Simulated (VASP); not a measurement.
# C (C2/m) in VASP: a series of runs

The runs below take C through single point, with PBE+D3(BJ).

All numbers are computed with VASP 6.6.1; they aren't measurements. Logs are shortened: lines on timing, memory, paths and dates and some standing lists are left out, and cuts for length are marked.

## Step 1: The cell of the first run

It takes space group C2/m (No. 12, monoclinic). The conventional cell has a = 4.269 Å, b = 2.465 Å, c = 3.650 Å, α = 90.00°, β = 112.95°, γ = 90.00°. C (site symmetry m) has 3 C at 1.31 to 1.49 Å within 1.8 Å.

## Step 2: Single point, PBE+D3(BJ) (atoms displaced along several vibrational modes)

INCAR

```
SYSTEM = C
PREC = Accurate ; ENCUT = 520
EDIFF = 1E-7 ; ISMEAR = 0
SIGMA = 0.05 ; LREAL = .False.
LASPH = .True. ; NELM = 80
ALGO = Normal ; ISIF = 2
LWAVE = .False. ; LCHARG = .True.
GGA = PE ; IVDW = 12
LELF = .True. ; LVHAR = .True.
NBANDS = 11
```

KPOINTS

```
regular mesh
0
Gamma
  15 15 15
  0 0 0
```

POSCAR

```
C
1.0
    1.2324809262      0.7115731945      3.3609366220
   -1.2324809262      0.7115731945      3.3609366220
    0.0000000000     -1.4231463891      3.3609366220
C
2
Direct
    0.1596136913      0.1596136913      0.2017737955
    0.8403863087      0.8403863087      0.7982262045
```

Potentials or basis: VASP PAW PBE potentials, release 64 (C).

Started as:

```console
cat potpaw_PBE.64/C/POTCAR > POTCAR
mpirun -np 1 vasp_std > vasp.out
```

OUTCAR:

```text
SYSTEM = C
   PREC = Accurate
   ENCUT = 520
   EDIFF = 1E-7
   ISMEAR = 0
   LREAL = .False.
   LASPH = .True.
   NELM = 80
   ISIF = 2
   GGA = PE
   IVDW = 12
 IVDW          = 12

 ion  position               nearest neighbor table
   1  0.160  0.160  0.202-   2 1.31   2 1.49   2 1.49
   2  0.840  0.840  0.798-   1 1.31   1 1.49   1 1.49

  LATTYP: Found a trigonal (rhomboedric) cell.
 ALAT       =     3.6498274783
 COS(alpha) =     0.7719417768

  Lattice vectors:

 A1 = (   1.2324809262,   0.7115731945,   3.3609366220)
 A2 = (  -1.2324809262,   0.7115731945,   3.3609366220)
 A3 = (   0.0000000000,  -1.4231463891,   3.3609366220)

Analysis of symmetry for initial positions (statically):
=====================================================================
 Subroutine PRICEL returns:
 Original cell was already a primitive cell.

 Routine SETGRP: Setting up the symmetry group for a
 trigonal (rhombohedral) supercell.

 Subroutine GETGRP returns: Found  4 space group operations
 (whereof  4 operations were pure point group operations)
 out of a pool of 12 trial point group operations.

The static configuration has the point symmetry C_2h.

Analysis of symmetry for dynamics (positions and initial velocities):
=====================================================================
 Subroutine PRICEL returns:
 Original cell was already a primitive cell.

 Routine SETGRP: Setting up the symmetry group for a
 trigonal (rhombohedral) supercell.

 Subroutine GETGRP returns: Found  4 space group operations
 (whereof  4 operations were pure point group operations)
 out of a pool of 12 trial point group operations.

The dynamic configuration has the point symmetry C_2h.

 Subroutine INISYM returns: Found  4 space group operations
 (whereof  4 operations are pure point group operations),
 and found     1 'primitive' translations

----------------------------------------------------------------------------------------

                                     Primitive cell

  volume of cell :      17.6853

  direct lattice vectors                    reciprocal lattice vectors
     1.232480926  0.711573195  3.360936622     0.405685791  0.234222801  0.099178702
    -1.232480926  0.711573195  3.360936622    -0.405685791  0.234222801  0.099178702
     0.000000000 -1.423146389  3.360936622     0.000000000 -0.468445602  0.099178702

  length of vectors
     3.649827478  3.649827478  3.649827478     0.478829507  0.478829507  0.478829507

  position of ions in fractional coordinates (direct lattice)
     0.159613691  0.159613691  0.201773796
     0.840386309  0.840386309  0.798226204

  ion indices of the primitive-cell ions
   primitive index   ion index
                 1           1
                 2           2

----------------------------------------------------------------------------------------

 KPOINTS: regular mesh

Automatic generation of k-mesh.
 Grid dimensions read from file:
 generate k-points for:   15   15   15

 Generating k-lattice:

  Cartesian coordinates                     Fractional coordinates (reciprocal lattice)
     0.027045719  0.015614853  0.006611913     0.066666667  0.000000000  0.000000000
    -0.027045719  0.015614853  0.006611913     0.000000000  0.066666667  0.000000000
     0.000000000 -0.031229707  0.006611913    -0.000000000 -0.000000000  0.066666667

  Length of vectors
     0.031921967  0.031921967  0.031921967

  Shift w.r.t. Gamma in fractional coordinates (k-lattice)
     0.000000000  0.000000000  0.000000000

 Subroutine IBZKPT returns following result:
 ===========================================

 Found    904 irreducible k-points:

 Following reciprocal coordinates:
            Coordinates               Weight
  0.000000  0.000000  0.000000      1.000000
  0.066667  0.000000  0.000000      4.000000
  0.000000  0.000000  0.066667      2.000000
  0.133333  0.000000  0.000000      4.000000
  0.000000  0.000000  0.133333      2.000000
  0.200000  0.000000  0.000000      4.000000
[... 16 lines left out ...]
  0.066667  0.000000  0.200000      4.000000
  0.266667  0.066667 -0.000000      4.000000
 [... further k-points ...]
   k-points           NKPTS =    904   k-points in BZ     NKDIM =    904   number of bands    NBANDS=     11
   number of dos      NEDOS =    301   number of ions     NIONS =      2
   total plane-waves  NPLWV =  21952
   dimension x,y,z NGX =    28 NGY =   28 NGZ =   28
   dimension x,y,z NGXF=    56 NGYF=   56 NGZF=   56
   ions per type =               2
   NGX,Y,Z   is equivalent  to a cutoff of  12.75, 12.75, 12.75 a.u.
   NGXF,Y,Z  is equivalent  to a cutoff of  25.51, 25.51, 25.51 a.u.
 SYSTEM =  C
   PREC   = accura    normal or accurate (medium, high low for compatibility)
   ISTART =      0    job   : 0-new  1-cont  2-samecut
   ICHARG =      2    charge: 1-file 2-atom 10-const
   ISPIN  =      1    spin polarized calculation?
   LNONCOLLINEAR =      F non collinear calculations
   LSORBIT =      F    spin-orbit coupling
   LASPH  =      T    aspherical Exc in radial PAW
   ENCUT  =  520.0 eV  38.22 Ry    6.18 a.u.   6.79  6.79  6.79*2*pi/ulx,y,z
   NELM   =     80;   NELMIN=  2; NELMDL= -5     # of ELM steps
   EDIFF  = 0.1E-06   stopping-criterion for ELM
   LREAL  =      F    real-space projection
   EDIFFG = 0.1E-05   stopping-criterion for IOM
   NSW    =      0    number of steps for IOM
   IBRION =     -1    ionic relax: 0-MD 1-quasi-New 2-CG
   NFREE  =      0    steps in history (QN), initial steepest desc. (CG)
   ISIF   =      2    stress and relaxation
   ISYM   =      2    0-nonsym 1-usesym 2-fastsym
   POTIM  = 0.5000    time-step for ionic-motion
   TEBEG  =    0.0;   TEEND  =   0.0 temperature during run
   PSTRESS=    0.0 pullay stress
   NELECT =       8.0000    total number of electrons
   NUPDOWN=      -1.0000    fix difference up-down
   EMIN   =  10.00;   EMAX   =-10.00  energy-range for DOS
   EFERMI =   0.00;   METHOD = LEGACY
   ISMEAR =     0;   SIGMA  =   0.05  broadening in eV -4-tet -1-fermi 0-gaus
   EFERMI_NEDOS =   21; number of points for ismear=-14 and -15
   IALGO  =     38    algorithm
   IMIX   =      4    mixing-type and parameters
     AMIX     =   0.40;   BMIX     =  1.00
     AMIX_MAG =   1.60;   BMIX_MAG =  1.00
  volume/ion in A,a.u.               =       8.84        59.67
  Fermi-wavevector in a.u.,A,eV,Ry     =   1.256708  2.374834 21.487884  1.579315
  Thomas-Fermi vector in A             =   2.390403
   LORBIT       =      0    0 simple, 1 ext, 2 COOP (PROOUT), +10 PAW based schemes
   GGA     = PE    functional components
   LHFCALC =     F    Hartree Fock is set to
   AEXX    =    0.0000 exact exchange contribution
   IVDW    =    12    specifies the selected vdW correction
   LEPSILON=     F    determine dielectric tensor
   LRPA    =     F    only Hartree local field effects (RPA)
 non-spin polarized calculation
 Gauss-broadening in eV      SIGMA  =   0.05
  energy-cutoff  :      520.00
  volume of cell :       17.69
 maximum number of plane-waves:       490
   NGX = 13   NGY = 13   NGZ = 13

 number of electron       8.0000000 magnetization

 Free energy of the ion-electron system (eV)
  ---------------------------------------------------
  ext. energy  EPLUGINS =         0.00000000
  ---------------------------------------------------
  free energy    TOTEN  =       -17.84738745 eV

  energy without entropy =      -17.84737215  energy(sigma->0) =      -17.84737980

 E-fermi :   4.3282     XC(G=0): -10.3283

 val. band max:        4.2616838488   @ k =   0.3333   0.0667  -0.2667
 cond. band min:       4.3895616758   @ k =  -0.4000   0.4000   0.0000
 fundamental gap:      0.1278778269
 Fermi energy:         4.3281908856

 k-point     1 :       0.0000    0.0000    0.0000
  band No.  band energies     occupation
      1     -14.9696      2.00000
      2      -1.8785      2.00000
      3       0.1866      2.00000
      4       3.6502      2.00000
      5       8.4925      0.00000
      6      10.7610      0.00000
      7      14.9329      0.00000
      8      16.4912      0.00000
      9      17.6657      0.00000
     10      27.3439      0.00000
     11      29.5317      0.00000

 k-point     2 :       0.0667    0.0000    0.0000
  band No.  band energies     occupation
      1     -14.8622      2.00000
      2      -1.7762      2.00000
      3      -0.0315      2.00000
      4       3.1688      2.00000
      5       8.6241      0.00000
      6      10.9518      0.00000
      7      15.3864      0.00000
      8      16.1609      0.00000
      9      17.7739      0.00000
     10      27.6020      0.00000
     11      28.6538      0.00000

 k-point     3 :       0.0000    0.0000    0.0667
  band No.  band energies     occupation
      1     -14.8644      2.00000
      2      -1.7718      2.00000
      3      -0.1292      2.00000
      4       3.2673      2.00000
      5       8.6210      0.00000
      6      11.3662      0.00000
      7      14.7793      0.00000
      8      16.0863      0.00000
      9      17.9124      0.00000
     10      27.6872      0.00000
     11      29.4450      0.00000

 k-point     4 :       0.1333    0.0000    0.0000
  band No.  band energies     occupation
      1     -14.5407      2.00000
      2      -1.4749      2.00000
      3      -0.6543      2.00000
      4       2.0120      2.00000
      5       9.0177      0.00000
      6      11.3407      0.00000
      7      15.2195      0.00000
      8      16.6088      0.00000
      9      18.1737      0.00000
     10      26.4714      0.00000
     11      28.6537      0.00000
[... 239 lines left out ...]
 k-point    22 :      -0.2000    0.0000   -0.0667
  band No.  band energies     occupation
      1     -14.2053      2.00000
      2      -1.2842      2.00000
      3      -1.0854      2.00000
      4       0.9575      2.00000
      5       9.5346      0.00000
      6      11.3676      0.00000
      7      14.6013      0.00000
      8      18.0147      0.00000
      9      18.5223      0.00000
     10      24.6084      0.00000
     11      28.1342      0.00000

 k-point    23 :       0.0667    0.0000    0.2000
  band No.  band energies     occupation
      1     -14.2222      2.00000
      2      -1.7891      2.00000
      3      -1.1255      2.00000
      4       1.6038      2.00000
      5       9.4971      0.00000
      6      13.5765      0.00000
      7      14.1591      0.00000
      8      14.7984      0.00000
      9      19.1969      0.00000
     10      25.5897      0.00000
     11      28.6619      0.00000

 k-point    24 :       0.2667    0.0667   -0.0000
  band No.  band energies     occupation
      1     -13.5809      2.00000
      2      -2.5862      2.00000
      3      -0.6445      2.00000
      4       0.0332      2.00000
      5      10.2819      0.00000
      6      12.4713      0.00000
      7      13.0145      0.00000
      8      17.7409      0.00000
      9      20.3939      0.00000
     10      23.3962      0.00000
     11      27.2731      0.00000

 [... further k-points ...]

------------------------ aborting loop because EDIFF is reached ----------------------------------------

 Edisp (eV)   -0.31263

 E8    (eV) :    -0.0886

  FORCE on cell =-STRESS in cart. coord.  units (eV):
  Direction    XX          YY          ZZ          XY          YZ          ZX
  --------------------------------------------------------------------------------------
  -------------------------------------------------------------------------------------
  Total      -0.32309     2.74563    -0.28793     0.00000     1.01231     0.00000
  in kB     -29.27008   248.73756   -26.08493     0.00000    91.70902     0.00000
  external pressure =       64.46 kB  Pullay stress =        0.00 kB

 VOLUME and BASIS-vectors are now :
 -----------------------------------------------------------------------------
  energy-cutoff  :      520.00
  volume of cell :       17.69
      direct lattice vectors                 reciprocal lattice vectors
     1.232480926  0.711573195  3.360936622     0.405685791  0.234222801  0.099178702
    -1.232480926  0.711573195  3.360936622    -0.405685791  0.234222801  0.099178702
     0.000000000 -1.423146389  3.360936622     0.000000000 -0.468445602  0.099178702

 POSITION                                       TOTAL-FORCE (eV/Angst)
 -----------------------------------------------------------------------------------
      0.00000     -0.06000      1.75105         0.000000      7.127558     -2.124162
      0.00000      0.06000      8.33176         0.000000     -7.127558      2.124162
 -----------------------------------------------------------------------------------
    total drift:                               -0.000000      0.000000      0.000000

  FREE ENERGIE OF THE ION-ELECTRON SYSTEM (eV)
  ---------------------------------------------------
  free  energy   TOTEN  =       -18.1600213135 eV

  energy  without entropy=      -18.1600060097  energy(sigma->0) =      -18.16001366
```

Run time: 4.4 min. Hardware: 1 thread of Intel Xeon Platinum 8259CL at 2.50GHz (Skylake/Cascade Lake), shared host; peak memory 0.28 GiB.

What came out:

```
Free energy                : -18.1600 eV
Pressure                   : 6.4 GPa
Largest force              : 7.437 eV/Å
Dispersion energy per atom : -0.156 eV
```

Forces in eV/Å, atoms in the order of the input:
```
C    0.000  7.128 -2.124
C    0.000 -7.128  2.124
```

Caveat: the cell differs from its parent crystal (atoms displaced along several vibrational modes); the stress differs along the axes, from -3 to 25 GPa; forces of over 1 eV/Å act on the atoms, so gaps and moduli don't describe the material at rest.

## Step 3: Single point, PBE+D3(BJ) (atoms displaced along several vibrational modes)

INCAR

```
ALGO = Normal ; EDIFF = 1E-7
ENCUT = 520 ; GGA = PE
ISIF = 2 ; ISMEAR = 0
IVDW = 12 ; LASPH = T
LCHARG = T ; LELF = T
LREAL = F ; LVHAR = T
LWAVE = F ; NBANDS = 11
NELM = 60 ; PREC = Accurate
SIGMA = 0.05
```

KPOINTS

```
k-points
0
Gamma
  15 15 15
```

POSCAR

```
C
1.0
    1.2324809262      0.7115731945      3.3609366220
   -1.2324809262      0.7115731945      3.3609366220
    0.0000000000     -1.4231463891      3.3609366220
C
2
Direct
    0.1572183986      0.1572183986      0.1782984507
    0.8427816014      0.8427816014      0.8217015493
```

Potentials or basis: VASP PAW PBE potentials, release 64 (C).

Started as:

```console
cat potpaw_PBE.64/C/POTCAR > POTCAR
mpirun -np 1 vasp_std > vasp.out
```

OUTCAR:

```text
EDIFF = 1E-7
   ENCUT = 520
   GGA = PE
   ISIF = 2
   ISMEAR = 0
   IVDW = 12
   LASPH = T
   LREAL = F
   NELM = 60
   PREC = Accurate
 IVDW          = 12

 ion  position               nearest neighbor table
   1  0.157  0.157  0.178-   2 1.36   2 1.45   2 1.45
   2  0.843  0.843  0.822-   1 1.36   1 1.45   1 1.45

  LATTYP: Found a trigonal (rhomboedric) cell.
 ALAT       =     3.6498274783
 COS(alpha) =     0.7719417768

  Lattice vectors:

 A1 = (   1.2324809262,   0.7115731945,   3.3609366220)
 A2 = (  -1.2324809262,   0.7115731945,   3.3609366220)
 A3 = (   0.0000000000,  -1.4231463891,   3.3609366220)

Analysis of symmetry for initial positions (statically):
=====================================================================
 Subroutine PRICEL returns:
 Original cell was already a primitive cell.

 Routine SETGRP: Setting up the symmetry group for a
 trigonal (rhombohedral) supercell.

 Subroutine GETGRP returns: Found  4 space group operations
 (whereof  4 operations were pure point group operations)
 out of a pool of 12 trial point group operations.

The static configuration has the point symmetry C_2h.

Analysis of symmetry for dynamics (positions and initial velocities):
=====================================================================
 Subroutine PRICEL returns:
 Original cell was already a primitive cell.

 Routine SETGRP: Setting up the symmetry group for a
 trigonal (rhombohedral) supercell.

 Subroutine GETGRP returns: Found  4 space group operations
 (whereof  4 operations were pure point group operations)
 out of a pool of 12 trial point group operations.

The dynamic configuration has the point symmetry C_2h.

 Subroutine INISYM returns: Found  4 space group operations
 (whereof  4 operations are pure point group operations),
 and found     1 'primitive' translations

----------------------------------------------------------------------------------------

                                     Primitive cell

  volume of cell :      17.6853

  direct lattice vectors                    reciprocal lattice vectors
     1.232480926  0.711573195  3.360936622     0.405685791  0.234222801  0.099178702
[... 117 lines left out ...]
 non-spin polarized calculation
 Gauss-broadening in eV      SIGMA  =   0.05
  energy-cutoff  :      520.00
  volume of cell :       17.69
 maximum number of plane-waves:       490
   NGX = 13   NGY = 13   NGZ = 13

 number of electron       8.0000000 magnetization

 Free energy of the ion-electron system (eV)
  ---------------------------------------------------
  ext. energy  EPLUGINS =         0.00000000
  ---------------------------------------------------
  free energy    TOTEN  =       -18.30317208 eV

  energy without entropy =      -18.30316616  energy(sigma->0) =      -18.30316912

 E-fermi :   4.6265     XC(G=0): -10.3099

 val. band max:        4.5606751987   @ k =  -0.3333   0.3333   0.0000
 cond. band min:       4.6922624564   @ k =  -0.3333   0.3333   0.0000
 fundamental gap:      0.1315872577
 Fermi energy:         4.6264688689

 k-point     1 :       0.0000    0.0000    0.0000
  band No.  band energies     occupation
      1     -14.9895      2.00000
      2      -1.8981      2.00000
      3       0.8148      2.00000
      4       2.5982      2.00000
      5       8.8783      0.00000
      6      11.8614      0.00000
      7      14.1493      0.00000
      8      16.0854      0.00000
      9      17.3665      0.00000
     10      27.3564      0.00000
     11      30.2027      0.00000
[... 309 lines left out ...]
 k-point    24 :       0.2667    0.0667   -0.0000
  band No.  band energies     occupation
      1     -13.5931      2.00000
      2      -2.3886      2.00000
      3      -0.6232      2.00000
      4      -0.4021      2.00000
      5      10.8199      0.00000
      6      12.5192      0.00000
      7      13.1197      0.00000
      8      17.2763      0.00000
      9      20.1560      0.00000
     10      23.9256      0.00000
     11      27.9348      0.00000

 [... further k-points ...]

------------------------ aborting loop because EDIFF is reached ----------------------------------------

 Edisp (eV)   -0.31211

 E8    (eV) :    -0.0884

  FORCE on cell =-STRESS in cart. coord.  units (eV):
  Direction    XX          YY          ZZ          XY          YZ          ZX
  --------------------------------------------------------------------------------------
  -------------------------------------------------------------------------------------
  Total      -0.37276     1.09154    -0.04061     0.00000    -0.16538     0.00000
  in kB     -33.76991    98.88705    -3.67857     0.00000   -14.98227     0.00000
  external pressure =       20.48 kB  Pullay stress =        0.00 kB

 VOLUME and BASIS-vectors are now :
 -----------------------------------------------------------------------------
  energy-cutoff  :      520.00
  volume of cell :       17.69
      direct lattice vectors                 reciprocal lattice vectors
     1.232480926  0.711573195  3.360936622     0.405685791  0.234222801  0.099178702
    -1.232480926  0.711573195  3.360936622    -0.405685791  0.234222801  0.099178702
     0.000000000 -1.423146389  3.360936622     0.000000000 -0.468445602  0.099178702

 POSITION                                       TOTAL-FORCE (eV/Angst)
 -----------------------------------------------------------------------------------
      0.00000     -0.03000      1.65605         0.000000      3.437861      0.771839
      0.00000      0.03000      8.42676         0.000000     -3.437861     -0.771839
 -----------------------------------------------------------------------------------
    total drift:                                0.000000      0.000000     -0.000000

  FREE ENERGIE OF THE ION-ELECTRON SYSTEM (eV)
  ---------------------------------------------------
  free  energy   TOTEN  =       -18.6152807397 eV

  energy  without entropy=      -18.6152748214  energy(sigma->0) =      -18.61527778
```

Run time: 4.2 min. Hardware: 1 thread of Intel Xeon Platinum 8259CL at 2.50GHz (Skylake/Cascade Lake), shared host; peak memory 0.28 GiB.

What came out:

```yaml
Free_energy: -18.6153 eV
Pressure: 2.0 GPa
Largest_force: 3.523 eV/Å
Dispersion_energy_per_atom: -0.156 eV
```

Forces in eV/Å, atoms in the order of the input:
```
C    0.000  3.438  0.772
C    0.000 -3.438 -0.772
```

Caveat: the cell differs from its parent crystal (atoms displaced along several vibrational modes); the stress differs along the axes, from -3 to 10 GPa; forces of over 1 eV/Å act on the atoms, so gaps and moduli don't describe the material at rest.
